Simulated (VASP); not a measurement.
Crystal: NaI.

```
Na I
1.0
     5.28108    0.00000    0.00000
    -2.64054    4.57355    0.00000
     0.00000    0.00000    6.29767
Na I
2 2
Direct
  0.33333 0.66667 0.93745
  0.66667 0.33333 0.43745
  0.33333 0.66667 0.43755
  0.66667 0.33333 0.93755
```

This cell differs from its parent crystal: strain -2.5%.

Base run:

* Program: VASP 6.6.1
* Functional: PBE
* Potentials or basis: VASP PAW PBE potentials, release 64 (Na_pv, I)
* Cutoff: 520 eV
* k mesh: 6 × 6 × 4
* Occupations: fermi-dirac, width 0.02 eV
* Spin: no spin polarisation

Its results: band gap on the k mesh 3.68 eV; pressure 1.6 GPa.

Task: The run is repeated on the same cell with these changes: functional from PBE to r2SCAN; occupations from fermi-dirac, width 0.02 eV to gaussian, width 0.01 eV. What comes out?

Result: Band gap on the k mesh 4.30 eV; pressure 1.1 GPa.

Caveats: the structure was generated, so it needn't be the stable form of NaI; spin-orbit coupling is left out, which moves the levels of the heavy elements; the PAW data sets were made with another functional, which shifts forces and pressure a little (at least some runs).

Wall time of the runs with 4 atoms in the input: PBE single point, 1.8 min; r2SCAN single point, 6.8 min. They ran on one MPI rank of Intel Xeon 8259CL. Launch command: `mpirun -np 1 vasp_std > vasp.out`. This isn't a like-for-like benchmark. The hosts were shared with other jobs, which can slow a run.
